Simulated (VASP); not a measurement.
# RaCl2 (P-3m1) in VASP: further runs, part 2 of 2

VASP 6.6.1. The steps go on from the part before.

### 3 Single point, PBE

File INCAR:

```
PREC = Accurate
ENCUT = 520
EDIFF = 1E-6
ISMEAR = 0
SIGMA = 0.05
LREAL = F
LASPH = T
NELM = 100
ALGO = Normal
ISIF = 2
LWAVE = F
LCHARG = F
GGA = PE
NBANDS = 19
```

File KPOINTS:

```
Automatic mesh
0
Gamma
  6 6 4
```

File POSCAR:

```
RaCl2
1.0
    4.8789972572      0.0000000000      0.0000000000
   -2.4394986286      4.2253355697      0.0000000000
    0.0000000000      0.0000000000      7.5289647576
Ra Cl
1 2
Direct
    0.0000000000      0.0000000000      0.0000000000
    0.3333333333      0.6666666667      0.1916131017
    0.6666666667      0.3333333333      0.8083868983
```

Potentials or basis: VASP PAW PBE potentials, release 64 (Ra_sv, Cl).

Command:

```bash
> cat potpaw_PBE.64/Ra_sv/POTCAR potpaw_PBE.64/Cl/POTCAR > POTCAR
> mpirun -np 1 vasp_std > vasp.out
```

Run time: 27 s. Hardware: 1 thread of Intel Xeon 6975P-C (Granite Rapids), shared host; peak memory 0.29 GiB.

The run converged. Its results:

- Free energy: -12.2124 eV
- Pressure: 0.3 GPa
- Largest force: 0.007 eV/Å
- Band gap on the k mesh: 5.11 eV (least direct gap 5.15 eV)

Forces on the atoms (eV/Å):
```
Ra   0.000  0.000  0.000
Cl   0.000  0.000 -0.007
Cl   0.000  0.000  0.007
```

Stress tensor (GPa, compression positive):
```
 0.44  0.00  0.00
 0.00  0.44  0.00
 0.00  0.00 -0.09
```

Levels at points of the mesh, in eV from the valence-band top:
```csv
k point,band 10,band 11,band 12,band 13,band 14,band 15
"(0.00, 0.00, 0.00)",-0.09,-0.09,-0.05,5.11,6.90,6.90
"(0.50, 0.00, 0.00)",-0.21,-0.15,-0.11,6.09,6.91,7.76
"(0.00, 0.00, 0.50)",-0.17,-0.09,-0.09,5.83,6.73,6.86
"(0.50, 0.00, 0.50)",-0.24,-0.14,-0.05,6.20,7.30,7.88
```

Caveat: spin-orbit coupling is left out, which moves the levels of the heavy elements; this functional lacks dispersion, which binds layers or chains, so the pressure and a relaxed spacing across them are unreliable. A k mesh can miss the band edges.

### 4 Relaxation of shape and atoms at fixed volume, PBE

File INCAR:

```
SYSTEM = RaCl2
ALGO     = Normal         ! electronic algorithm
EDIFF    = 1E-6           ! SCF threshold, eV
EDIFFG   = -0.04          ! ionic threshold
ENCUT    = 600            ! plane-wave cutoff, eV
GGA      = PE             ! functional
IBRION   = 2              ! ionic algorithm
ISIF     = 4              ! what is computed and relaxed
ISMEAR   = 0              ! smearing method
LASPH    = .TRUE.         ! aspherical terms in the spheres
LCHARG   = .FALSE.        ! write CHGCAR
LREAL    = .FALSE.        ! projectors in reciprocal space
LWAVE    = .FALSE.        ! write WAVECAR
NELM     = 100            ! most SCF steps
NSW      = 60             ! ionic steps
PREC     = Accurate       ! precision mode
SIGMA    = 0.05           ! smearing width, eV
```

File KPOINTS:

```
k-points
0
G
  6 6 4
  0 0 0
```

File POSCAR:

```
RaCl2
1.0
    4.8073091933      0.0000000000      0.0000000000
   -2.4036545966      4.1632518852      0.0000000000
    0.0000000000      0.0000000000      7.7551874721
Ra Cl
1 2
Direct
    0.0000000000      0.0000000000      0.0000000000
    0.3333333333      0.6666666667      0.2520000000
    0.6666666667      0.3333333333      0.7480000000
```

Command:

```bash
> cat potpaw_PBE.64/Ra_sv/POTCAR potpaw_PBE.64/Cl/POTCAR > POTCAR
> mpirun -np 1 vasp_std > vasp.out
```

Run time: 3.2 min. Hardware: 1 thread of Intel Xeon 6975P-C (Granite Rapids), shared host; peak memory 0.38 GiB.

Results (log left out):

```yaml
Free_energy: -12.2198 eV
Energy_gained_by_relaxing: 190.2 meV/atom
Ionic_steps: 7
Pressure_after_relaxing: 0.0 GPa
Largest_force_after_relaxing: 0.034 eV/Å
Band_gap_on_the_k_mesh: 4.94 eV (least direct gap 4.98 eV)
```

Forces on the atoms (eV/Å):
```
Ra   0.000  0.000  0.000
Cl   0.000  0.000  0.034
Cl   0.000  0.000 -0.034
```

Stress tensor (GPa, compression positive):
```
-0.07  0.00  0.00
 0.00 -0.07  0.00
 0.00  0.00  0.04
```

The path:
| step | energy change (eV) | largest force (eV/Å) | pressure (GPa) | volume (Å³) |
| --- | --- | --- | --- | --- |
| 1 | 0.0000 | 1.1242 | -2.61 | 155.21 |
| 2 | -0.1828 | 0.9234 | -2.39 | 155.21 |
| 3 | -0.4174 | 0.4990 | -2.09 | 155.21 |
| 4 | -0.4305 | 0.4008 | -1.97 | 155.21 |
| 5 | -0.4826 | 0.3235 | -1.71 | 155.21 |
| 6 | -0.5686 | 0.0356 | -0.36 | 155.21 |
| 7 | -0.5707 | 0.0336 | -0.03 | 155.21 |

Final structure:
```cif
data_structure
_symmetry_space_group_name_H-M 'P 1'
_symmetry_Int_Tables_number 1
_cell_length_a 4.9830
_cell_length_b 4.9830
_cell_length_c 7.2181
_cell_angle_alpha 90.000
_cell_angle_beta 90.000
_cell_angle_gamma 120.000
_cell_volume 155.21
loop_
_atom_site_label
_atom_site_type_symbol
_atom_site_fract_x
_atom_site_fract_y
_atom_site_fract_z
_atom_site_occupancy
Ra1 Ra 0.00000 0.00000 0.00000 1
Cl1 Cl 0.33333 0.66667 0.18788 1
Cl2 Cl 0.66667 0.33333 0.81212 1
```

Levels at points of the mesh, in eV from the valence-band top:
```csv
k point,band 10,band 11,band 12,band 13,band 14,band 15
"(0.00, 0.00, 0.00)",-0.09,-0.09,-0.03,4.94,6.84,6.84
"(0.50, 0.00, 0.00)",-0.23,-0.21,-0.12,6.10,6.60,7.59
"(0.00, 0.00, 0.50)",-0.17,-0.10,-0.10,5.80,6.62,6.79
"(0.50, 0.00, 0.50)",-0.21,-0.19,-0.05,6.28,7.07,7.75
```

Caveat: spin-orbit coupling is left out, which moves the levels of the heavy elements; this functional lacks dispersion, which binds layers or chains, so the pressure and a relaxed spacing across them are unreliable.

### 5 Single point, PBE (51.94 Å³/atom)

This run uses another cell than the first one, of 51.94 Å³/atom.

File INCAR:

```
PREC = Accurate
ENCUT = 520
EDIFF = 1E-6
ISMEAR = 0
SIGMA = 0.05
LREAL = False
LASPH = True
NELM = 100
ALGO = Normal
ISIF = 2
LWAVE = False
LCHARG = False
GGA = PE
NBANDS = 19
```

File KPOINTS:

```
Automatic mesh
0
Gamma
  6 6 4
```

File POSCAR:

```
RaCl2
1.0
    4.9681830682      0.0000000000      0.0000000000
   -2.4840915341      4.3025727477      0.0000000000
    0.0000000000      0.0000000000      7.2901244828
Ra Cl
1 2
Direct
    0.0000000000      0.0000000000      0.0000000000
    0.3333333333      0.6666666667      0.1897691040
    0.6666666667      0.3333333333      0.8102308960
```

Command:

```bash
> cat potpaw_PBE.64/Ra_sv/POTCAR potpaw_PBE.64/Cl/POTCAR > POTCAR
> mpirun -np 1 vasp_std > vasp.out
```

It took 35 s on 1 thread of Intel Xeon 6975P-C (Granite Rapids), shared host; peak memory 0.32 GiB.

It converged, with:

```yaml
Free_energy: -12.2212 eV
Pressure: -0.1 GPa
Largest_force: 0.005 eV/Å
Band_gap_on_the_k_mesh: 4.97 eV (least direct gap 5.00 eV)
```

Forces in eV/Å, atoms in the order of the input:
```
Ra   0.000  0.000  0.000
Cl   0.000  0.000 -0.005
Cl   0.000  0.000  0.005
```

Levels at points of the mesh, in eV from the valence-band top:
```tsv
k point	band 8	band 9	band 10	band 11	band 12	band 13	band 14	band 15	band 16	band 17
(0.00, 0.00, 0.00)	-0.94	-0.86	-0.09	-0.09	-0.03	4.97	6.84	6.84	7.71	7.89
(0.50, 0.00, 0.00)	-0.59	-0.27	-0.21	-0.21	-0.12	6.09	6.66	7.62	8.09	8.24
(0.00, 0.00, 0.50)	-0.94	-0.77	-0.17	-0.10	-0.10	5.79	6.64	6.79	6.79	7.79
(0.50, 0.00, 0.50)	-0.61	-0.31	-0.20	-0.20	-0.05	6.25	7.11	7.78	7.79	8.18
```

Caveat: spin-orbit coupling is left out, which moves the levels of the heavy elements; this functional lacks dispersion, which binds layers or chains, so the pressure and a relaxed spacing across them are unreliable.

### 6 Relaxation of shape and atoms at fixed volume, PBE (51.94 Å³/atom)

This run uses another cell than the first one, of 51.94 Å³/atom.

File INCAR:

```
SYSTEM = RaCl2
  ALGO = Normal
  EDIFF = 1E-7
  EDIFFG = -0.01
  ENCUT = 600
  GGA = PE
  IBRION = 2
  ISIF = 4
  ISMEAR = 0
  LASPH = .TRUE.
  LCHARG = .FALSE.
  LREAL = .FALSE.
  LWAVE = .FALSE.
  NELM = 100
  NSW = 60
  PREC = Accurate
  SIGMA = 0.05
```

File KPOINTS:

```
k-points
0
G
  6 6 4
  0 0 0
```

File POSCAR:

```
RaCl2
1.0
    4.8854939323      0.0000000000      0.0000000000
   -2.4427469661      4.2309618554      0.0000000000
    0.0000000000      0.0000000000      7.5389900221
Ra Cl
1 2
Direct
    0.0000000000      0.0000000000      0.0000000000
    0.3333333333      0.6666666667      0.1916131017
    0.6666666667      0.3333333333      0.8083868983
```

Potentials or basis: VASP PAW PBE potentials, release 64 (Ra_sv, Cl).

Command:

```bash
> cat potpaw_PBE.64/Ra_sv/POTCAR potpaw_PBE.64/Cl/POTCAR > POTCAR
> mpirun -np 1 vasp_std > vasp.out
```

Run time: 2.9 min. Hardware: 1 thread of Intel Xeon 6975P-C (Granite Rapids), shared host; peak memory 0.36 GiB.

It converged, with:

```yaml
Free_energy: -12.2210 eV
Energy_gained_by_relaxing: 2.6 meV/atom
Ionic_steps: 7
Pressure_after_relaxing: -0.1 GPa
Band_gap_on_the_k_mesh: 4.98 eV (least direct gap 5.01 eV)
```

Forces in eV/Å, atoms in the order of the input:
```
Ra   0.000  0.000  0.000
Cl   0.000  0.000 -0.002
Cl   0.000  0.000  0.002
```

Step by step:
```csv
step,energy change (eV),largest force (eV/Å),pressure (GPa),volume (Å³)
1,0.0000,0.0217,0.20,155.83
2,-0.0022,0.0210,0.17,155.83
3,-0.0066,0.0201,0.00,155.83
4,-0.0044,0.0211,-0.33,155.83
5,-0.0075,0.0203,-0.12,155.83
6,-0.0076,0.0160,-0.10,155.83
7,-0.0077,0.0024,-0.06,155.83
```

Final structure:
```cif
data_structure
_symmetry_space_group_name_H-M 'P 1'
_symmetry_Int_Tables_number 1
_cell_length_a 4.9629
_cell_length_b 4.9629
_cell_length_c 7.3056
_cell_angle_alpha 90.000
_cell_angle_beta 90.000
_cell_angle_gamma 120.000
_cell_volume 155.83
loop_
_atom_site_label
_atom_site_type_symbol
_atom_site_fract_x
_atom_site_fract_y
_atom_site_fract_z
_atom_site_occupancy
Ra1 Ra 0.00000 0.00000 0.00000 1
Cl1 Cl 0.33333 0.66667 0.18965 1
Cl2 Cl 0.66667 0.33333 0.81035 1
```

Levels at points of the mesh, in eV from the valence-band top:
```tsv
k point	band 9	band 10	band 11	band 12	band 13	band 14	band 15	band 16
(0.00, 0.00, 0.00)	-0.86	-0.09	-0.09	-0.03	4.98	6.85	6.85	7.72
(0.50, 0.00, 0.00)	-0.27	-0.21	-0.21	-0.12	6.09	6.67	7.63	8.10
(0.00, 0.00, 0.50)	-0.77	-0.17	-0.10	-0.10	5.79	6.64	6.80	6.80
(0.50, 0.00, 0.50)	-0.31	-0.20	-0.19	-0.05	6.25	7.12	7.79	7.80
```

Caveat: spin-orbit coupling is left out, which moves the levels of the heavy elements; this functional lacks dispersion, which binds layers or chains, so the pressure and a relaxed spacing across them are unreliable.

### 7 Overview

| task | cell | cutoff (eV) | gap on the mesh (eV) | pressure (GPa) | relaxed volume (Å³/atom) | largest force (eV/Å) |
| --- | --- | --- | --- | --- | --- | --- |
| single point | a = 4.807, b = 4.807, c = 7.755 Å, angles 90.0, 90.0, 120.0°, 3 atoms, atomic positions A | 520 | 4.36 | -2.6 | - | 1.12 |
| single point | a = 4.879, b = 4.879, c = 7.529 Å, angles 90.0, 90.0, 120.0°, 3 atoms, atomic positions B | 520 | 5.11 | 0.3 | - | 0.01 |
| relaxation of shape and atoms at fixed volume | relaxed from a = 4.807, b = 4.807, c = 7.755 Å, angles 90.0, 90.0, 120.0°, 3 atoms, atomic positions A | 600 | 4.94 | 0.0 | 51.74 | 0.03 |
| single point | a = 4.968, b = 4.968, c = 7.290 Å, angles 90.0, 90.0, 120.0°, 3 atoms, atomic positions C | 520 | 4.97 | -0.1 | - | 0.01 |
| relaxation of shape and atoms at fixed volume | relaxed from a = 4.885, b = 4.885, c = 7.539 Å, angles 90.0, 90.0, 120.0°, 3 atoms, atomic positions B | 600 | 4.98 | -0.1 | 51.94 | - |

Alike in all rows: level PBE; potentials or basis VASP PAW PBE potentials, release 64 (Ra_sv, Cl); no spin polarisation; k mesh 6 × 6 × 4; smearing gaussian 0.05 eV.

Caveats: spin-orbit coupling is left out, which moves the levels of the heavy elements; this functional lacks dispersion, which binds layers or chains, so the pressure and a relaxed spacing across them are unreliable; forces of over 1 eV/Å act on the atoms, so gaps and moduli don't describe the material at rest (at least some runs).

Total energies depend on the potentials used, so only differences within one code and one set of settings carry meaning.
